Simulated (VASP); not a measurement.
# InP (I-4m2) in VASP: single point with r2SCAN

Aim: the single point of InP with r2SCAN.

Program: VASP 6.6.1. These are calculated values, not measurements. Logs are shortened: lines on timing, memory, paths and dates and some standing lists are left out, and cuts for length are marked.

## 1. The cell of the first run

Symmetry: I-4m2, No. 119, tetragonal system. Conventional cell: a = 4.155 Å, b = 4.155 Å, c = 5.996 Å, α = 90.00°, β = 90.00°, γ = 90.00°. Within 3.4 Å of In (site symmetry -4m2) lie 4 P at 2.56 Å. Within 3.4 Å of P (site symmetry -4m2) lie 4 In at 2.56 Å.

## 2. Single point, r2SCAN

Contents of POSCAR:

```
InP
1.0
    0.0000000000      2.9380588571      2.9978197363
    2.9380588571      0.0000000000      2.9978197363
    2.9380588571      2.9380588571      0.0000000000
In P
1 1
Direct
    0.0000000000      0.0000000000      0.0000000000
    0.2500000000      0.2500000000      0.2500000000
```

Contents of INCAR.step1:

```
  PREC = Accurate
  ENCUT = 550
  ISMEAR = 0
  SIGMA = 0.01
  LREAL = F
  LASPH = T
  NELM = 120
  NBANDS = 16
  GGA = PE
  ALGO = Normal
  EDIFF = 1E-5
  LWAVE = T
  LCHARG = F
  GGA_COMPAT = F
```

Contents of INCAR.step2:

```
  PREC = Accurate
  ENCUT = 550
  EDIFF = 1E-6
  ISMEAR = 0
  SIGMA = 0.01
  LREAL = F
  LASPH = T
  NELM = 120
  ALGO = Normal
  ISIF = 2
  LWAVE = F
  LCHARG = F
  METAGGA = R2SCAN
  LMIXTAU = T
  NBANDS = 16
  ISTART = 1
  GGA_COMPAT = F
```

Contents of KPOINTS:

```
regular mesh
0
Gamma
  8 8 8
```

Potentials or basis: VASP PAW PBE potentials, release 64 (In_d, P).

Command:

```bash
$ cat potpaw_PBE.64/In_d/POTCAR potpaw_PBE.64/P/POTCAR > POTCAR
$ cp INCAR.step1 INCAR
$ mpirun -np 1 vasp_std > vasp.out
$ cp INCAR.step2 INCAR
$ mpirun -np 1 vasp_std > vasp.out
```

OUTCAR:

```text
PREC = Accurate
   ENCUT = 550
   EDIFF = 1E-6
   ISMEAR = 0
   LREAL = F
   LASPH = T
   NELM = 120
   ISIF = 2
   METAGGA = R2SCAN
   ISTART = 1

 ion  position               nearest neighbor table
   1  0.000  0.000  0.000-   2 2.56   2 2.56   2 2.56   2 2.56
   2  0.250  0.250  0.250-   1 2.56   1 2.56   1 2.56   1 2.56

  LATTYP: Found a body centered tetragonal cell.
 ALAT       =     4.1550426828
 C/A-ratio  =     1.4429790330

  Lattice vectors:

 A1 = (  -2.9380588571,   0.0000000000,   2.9978197363)
 A2 = (   2.9380588571,   0.0000000000,   2.9978197363)
 A3 = (   0.0000000000,   2.9380588571,  -2.9978197363)

Analysis of symmetry for initial positions (statically):
=====================================================================
 Subroutine PRICEL returns:
 Original cell was already a primitive cell.

 Routine SETGRP: Setting up the symmetry group for a
 body centered tetragonal supercell.

 Subroutine GETGRP returns: Found  8 space group operations
 (whereof  8 operations were pure point group operations)
 out of a pool of 16 trial point group operations.

The static configuration has the point symmetry D_2d.

Analysis of symmetry for dynamics (positions and initial velocities):
=====================================================================
 Subroutine PRICEL returns:
 Original cell was already a primitive cell.

 Routine SETGRP: Setting up the symmetry group for a
 body centered tetragonal supercell.

 Subroutine GETGRP returns: Found  8 space group operations
 (whereof  8 operations were pure point group operations)
 out of a pool of 16 trial point group operations.

The dynamic configuration has the point symmetry D_2d.

 Subroutine INISYM returns: Found  8 space group operations
 (whereof  8 operations are pure point group operations),
 and found     1 'primitive' translations

----------------------------------------------------------------------------------------

                                     Primitive cell

  volume of cell :      51.7555

  direct lattice vectors                    reciprocal lattice vectors
     0.000000000  2.938058857  2.997819736    -0.170180389  0.170180389  0.166787881
     2.938058857  0.000000000  2.997819736     0.170180389 -0.170180389  0.166787881
     2.938058857  2.938058857  0.000000000     0.170180389  0.170180389 -0.166787881

  length of vectors
     4.197512718  4.197512718  4.155042683     0.292815517  0.292815517  0.292815517

  position of ions in fractional coordinates (direct lattice)
     0.000000000  0.000000000  0.000000000
     0.250000000  0.250000000  0.250000000

  ion indices of the primitive-cell ions
   primitive index   ion index
                 1           1
                 2           2

----------------------------------------------------------------------------------------

 KPOINTS: regular mesh

Automatic generation of k-mesh.
 Grid dimensions read from file:
 generate k-points for:    8    8    8

 Generating k-lattice:

  Cartesian coordinates                     Fractional coordinates (reciprocal lattice)
    -0.021272549  0.021272549  0.020848485     0.125000000  0.000000000  0.000000000
     0.021272549 -0.021272549  0.020848485     0.000000000  0.125000000  0.000000000
     0.021272549  0.021272549 -0.020848485     0.000000000  0.000000000  0.125000000

  Length of vectors
     0.036601940  0.036601940  0.036601940

  Shift w.r.t. Gamma in fractional coordinates (k-lattice)
     0.000000000  0.000000000  0.000000000

 Subroutine IBZKPT returns following result:
 ===========================================

 Found     59 irreducible k-points:

 Following reciprocal coordinates:
            Coordinates               Weight
  0.000000  0.000000  0.000000      1.000000
  0.125000  0.000000  0.000000      8.000000
  0.250000  0.000000  0.000000      8.000000
  0.375000 -0.000000  0.000000      8.000000
  0.500000  0.000000  0.000000      4.000000
  0.125000  0.125000  0.000000      2.000000
[... 16 lines left out ...]
  0.250000  0.000000  0.125000     16.000000
  0.375000 -0.000000  0.125000     16.000000
 [... further k-points ...]
   k-points           NKPTS =     59   k-points in BZ     NKDIM =     59   number of bands    NBANDS=     16
   number of dos      NEDOS =    301   number of ions     NIONS =      2
   total plane-waves  NPLWV =  32768
   dimension x,y,z NGX =    32 NGY =   32 NGZ =   32
   dimension x,y,z NGXF=    64 NGYF=   64 NGZF=   64
   ions per type =               1   1
   NGX,Y,Z   is equivalent  to a cutoff of  12.67, 12.67, 12.80 a.u.
   NGXF,Y,Z  is equivalent  to a cutoff of  25.35, 25.35, 25.61 a.u.
 SYSTEM =  unknown system
   PREC   = accura    normal or accurate (medium, high low for compatibility)
   ISTART =      1    job   : 0-new  1-cont  2-samecut
   ICHARG =      0    charge: 1-file 2-atom 10-const
   ISPIN  =      1    spin polarized calculation?
   LNONCOLLINEAR =      F non collinear calculations
   LSORBIT =      F    spin-orbit coupling
   LASPH  =      T    aspherical Exc in radial PAW
   ENCUT  =  550.0 eV  40.42 Ry    6.36 a.u.   8.03  8.03  7.95*2*pi/ulx,y,z
   NELM   =    120;   NELMIN=  2; NELMDL=  0     # of ELM steps
   EDIFF  = 0.1E-05   stopping-criterion for ELM
   LREAL  =      F    real-space projection
   EDIFFG = 0.1E-04   stopping-criterion for IOM
   NSW    =      0    number of steps for IOM
   IBRION =     -1    ionic relax: 0-MD 1-quasi-New 2-CG
   NFREE  =      0    steps in history (QN), initial steepest desc. (CG)
   ISIF   =      2    stress and relaxation
   ISYM   =      2    0-nonsym 1-usesym 2-fastsym
   POTIM  = 0.5000    time-step for ionic-motion
   TEBEG  =    0.0;   TEEND  =   0.0 temperature during run
   PSTRESS=    0.0 pullay stress
   NELECT =      18.0000    total number of electrons
   NUPDOWN=      -1.0000    fix difference up-down
   EMIN   =  10.00;   EMAX   =-10.00  energy-range for DOS
   EFERMI =   0.00;   METHOD = LEGACY
   ISMEAR =     0;   SIGMA  =   0.01  broadening in eV -4-tet -1-fermi 0-gaus
   EFERMI_NEDOS =   21; number of points for ismear=-14 and -15
   IALGO  =     38    algorithm
   IMIX   =      4    mixing-type and parameters
     AMIX     =   0.40;   BMIX     =  1.00
     AMIX_MAG =   1.60;   BMIX_MAG =  1.00
  volume/ion in A,a.u.               =      25.88       174.63
  Fermi-wavevector in a.u.,A,eV,Ry     =   1.151278  2.175600 18.033717  1.325441
  Thomas-Fermi vector in A             =   2.287937
   LORBIT       =      0    0 simple, 1 ext, 2 COOP (PROOUT), +10 PAW based schemes
   METAGGA = R2SCAN    functional components
   LHFCALC =     F    Hartree Fock is set to
   AEXX    =    0.0000 exact exchange contribution
   IVDW    =     0    specifies the selected vdW correction
   LEPSILON=     F    determine dielectric tensor
   LRPA    =     F    only Hartree local field effects (RPA)
 non-spin polarized calculation
 Gauss-broadening in eV      SIGMA  =   0.01
  energy-cutoff  :      550.00
  volume of cell :       51.76
 maximum number of plane-waves:      1536
   NGX = 17   NGY = 17   NGZ = 15

 number of electron      18.0000007 magnetization

 Free energy of the ion-electron system (eV)
  ---------------------------------------------------
  ext. energy  EPLUGINS =         0.00000000
  ---------------------------------------------------
  free energy    TOTEN  =       -32.29539353 eV

  energy without entropy =      -32.29539353  energy(sigma->0) =      -32.29539353

 E-fermi :   4.8781     XC(G=0):  -9.7516

 val. band max:        4.7434159183   @ k =   0.0000   0.0000   0.0000
 cond. band min:       5.7136061856   @ k =   0.0000   0.0000   0.0000
 fundamental gap:      0.9701902673
 Fermi energy:         4.8781216074

 k-point     1 :       0.0000    0.0000    0.0000
  band No.  band energies     occupation
      1      -9.9008      2.00000
      2      -9.8919      2.00000
      3      -9.8919      2.00000
      4      -9.7324      2.00000
      5      -9.7291      2.00000
      6      -7.0960      2.00000
[... 8 lines left out ...]
     15      14.4255      0.00000
     16      14.7467      0.00000

 k-point     2 :       0.1250    0.0000    0.0000
  band No.  band energies     occupation
      1      -9.9147      2.00000
      2      -9.8899      2.00000
      3      -9.8847      2.00000
      4      -9.7326      2.00000
      5      -9.7286      2.00000
      6      -6.9158      2.00000
[... 8 lines left out ...]
     15      14.0669      0.00000
     16      14.4985      0.00000

 k-point     3 :       0.2500    0.0000    0.0000
  band No.  band energies     occupation
      1      -9.9582      2.00000
      2      -9.8743      2.00000
      3      -9.8689      2.00000
      4      -9.7311      2.00000
      5      -9.7253      2.00000
      6      -6.4152      2.00000
[... 8 lines left out ...]
     15      13.7745      0.00000
     16      14.3114      0.00000

 k-point     4 :       0.3750   -0.0000    0.0000
  band No.  band energies     occupation
      1      -9.9990      2.00000
      2      -9.8616      2.00000
      3      -9.8563      2.00000
      4      -9.7263      2.00000
      5      -9.7183      2.00000
      6      -5.7538      2.00000
[... 8 lines left out ...]
     15      14.6718      0.00000
     16      14.7508      0.00000

 k-point     5 :       0.5000    0.0000    0.0000
  band No.  band energies     occupation
      1     -10.0153      2.00000
      2      -9.8574      2.00000
      3      -9.8521      2.00000
      4      -9.7231      2.00000
      5      -9.7142      2.00000
      6      -5.3841      2.00000
[... 8 lines left out ...]
     15      15.8097      0.00000
     16      15.9393      0.00000

 k-point     6 :       0.1250    0.1250    0.0000
  band No.  band energies     occupation
      1      -9.9329      2.00000
      2      -9.8778      2.00000
      3      -9.8778      2.00000
      4      -9.7340      2.00000
      5      -9.7278      2.00000
      6      -6.8620      2.00000
[... 8 lines left out ...]
     15      14.8529      0.00000
     16      14.8906      0.00000

 k-point     7 :       0.2500    0.1250    0.0000
  band No.  band energies     occupation
      1      -9.9665      2.00000
      2      -9.8658      2.00000
      3      -9.8613      2.00000
      4      -9.7371      2.00000
      5      -9.7236      2.00000
      6      -6.4725      2.00000
[... 8 lines left out ...]
     15      14.7152      0.00000
     16      15.6006      0.00000

 k-point     8 :       0.3750    0.1250    0.0000
  band No.  band energies     occupation
      1     -10.0007      2.00000
      2      -9.8568      2.00000
      3      -9.8472      2.00000
      4      -9.7331      2.00000
      5      -9.7201      2.00000
      6      -5.8515      2.00000
[... 8 lines left out ...]
     15      15.1644      0.00000
     16      15.2564      0.00000

 k-point     9 :       0.5000    0.1250    0.0000
  band No.  band energies     occupation
      1     -10.0198      2.00000
      2      -9.8527      2.00000
      3      -9.8423      2.00000
      4      -9.7237      2.00000
      5      -9.7210      2.00000
      6      -5.3230      2.00000
[... 8 lines left out ...]
     15      15.7953      0.00000
     16      15.8555      0.00000
[... 172 lines left out ...]
 k-point    19 :       0.5000    0.3750    0.0000
  band No.  band energies     occupation
      1     -10.0686      2.00000
      2      -9.8050      2.00000
      3      -9.7991      2.00000
      4      -9.7644      2.00000
      5      -9.7056      2.00000
      6      -4.9096      2.00000
[... 8 lines left out ...]
     15      16.1716      0.00000
     16      17.2196      0.00000

 k-point    20 :      -0.3750    0.3750    0.0000
  band No.  band energies     occupation
      1     -10.0554      2.00000
      2      -9.8211      2.00000
      3      -9.8054      2.00000
      4      -9.7510      2.00000
      5      -9.7149      2.00000
      6      -4.7772      2.00000
[... 8 lines left out ...]
     15      15.1213      0.00000
     16      18.0791      0.00000

 k-point    21 :       0.5000    0.5000    0.0000
  band No.  band energies     occupation
      1     -10.0817      2.00000
      2      -9.7915      2.00000
      3      -9.7915      2.00000
      4      -9.7730      2.00000
      5      -9.7008      2.00000
      6      -4.7856      2.00000
[... 8 lines left out ...]
     15      16.0864      0.00000
     16      17.0664      0.00000

 k-point    22 :       0.1250    0.0000    0.1250
  band No.  band energies     occupation
      1      -9.9257      2.00000
      2      -9.8855      2.00000
      3      -9.8780      2.00000
      4      -9.7378      2.00000
      5      -9.7245      2.00000
      6      -6.8535      2.00000
[... 8 lines left out ...]
     15      14.6263      0.00000
     16      14.9500      0.00000

 k-point    23 :       0.2500    0.0000    0.1250
  band No.  band energies     occupation
      1      -9.9626      2.00000
      2      -9.8692      2.00000
      3      -9.8631      2.00000
      4      -9.7421      2.00000
      5      -9.7193      2.00000
      6      -6.4570      2.00000
[... 8 lines left out ...]
     15      14.5704      0.00000
     16      15.5837      0.00000

 k-point    24 :       0.3750   -0.0000    0.1250
  band No.  band energies     occupation
      1      -9.9997      2.00000
      2      -9.8561      2.00000
      3      -9.8499      2.00000
      4      -9.7396      2.00000
      5      -9.7141      2.00000
      6      -5.8336      2.00000
[... 8 lines left out ...]
     15      15.1356      0.00000
     16      15.3530      0.00000

 [... further k-points ...]

------------------------ aborting loop because EDIFF is reached ----------------------------------------

  FORCE on cell =-STRESS in cart. coord.  units (eV):
  Direction    XX          YY          ZZ          XY          YZ          ZX
  --------------------------------------------------------------------------------------
  -------------------------------------------------------------------------------------
  Total       -0.0294049     -0.0294049     -0.3348664      0.0000000      0.0000000      0.0000000
  in kB       -0.9102779     -0.9102779    -10.3663459      0.0000000      0.0000000      0.0000000
  external PRESSURE =      -4.0623005 kB  Pullay stress =       0.0000000 kB

 VOLUME and BASIS-vectors are now :
 -----------------------------------------------------------------------------
  energy-cutoff  :      550.00
  volume of cell :       51.76
      direct lattice vectors                 reciprocal lattice vectors
     0.000000000  2.938058857  2.997819736    -0.170180389  0.170180389  0.166787881
     2.938058857  0.000000000  2.997819736     0.170180389 -0.170180389  0.166787881
     2.938058857  2.938058857  0.000000000     0.170180389  0.170180389 -0.166787881

 POSITION                                       TOTAL-FORCE (eV/Angst)
 -----------------------------------------------------------------------------------
      0.00000      0.00000      0.00000         0.000000      0.000000     -0.000000
      1.46903      1.46903      1.49891        -0.000000     -0.000000      0.000000
 -----------------------------------------------------------------------------------
    total drift:                               -0.000000     -0.000000     -0.000000

  FREE ENERGIE OF THE ION-ELECTRON SYSTEM (eV)
  ---------------------------------------------------
  free  energy   TOTEN  =       -32.2953935336 eV

  energy  without entropy=      -32.2953935336  energy(sigma->0) =      -32.29539353
```

It took 2 min on 1 thread of Intel Xeon 8481C, shared host; peak memory 0.22 GiB.

Results:

| Property | Result |
| --- | --- |
| Free energy | -32.2954 eV |
| Pressure | -0.4 GPa |
| Band gap on the k mesh | 0.97 eV |

Stress tensor (GPa, compression positive):
```
-0.09  0.00  0.00
 0.00 -0.09  0.00
 0.00  0.00 -1.04
```

Caveat: the PAW data sets were made with another functional, which shifts forces and pressure a little; spin-orbit coupling is left out, which moves the levels of the heavy elements.
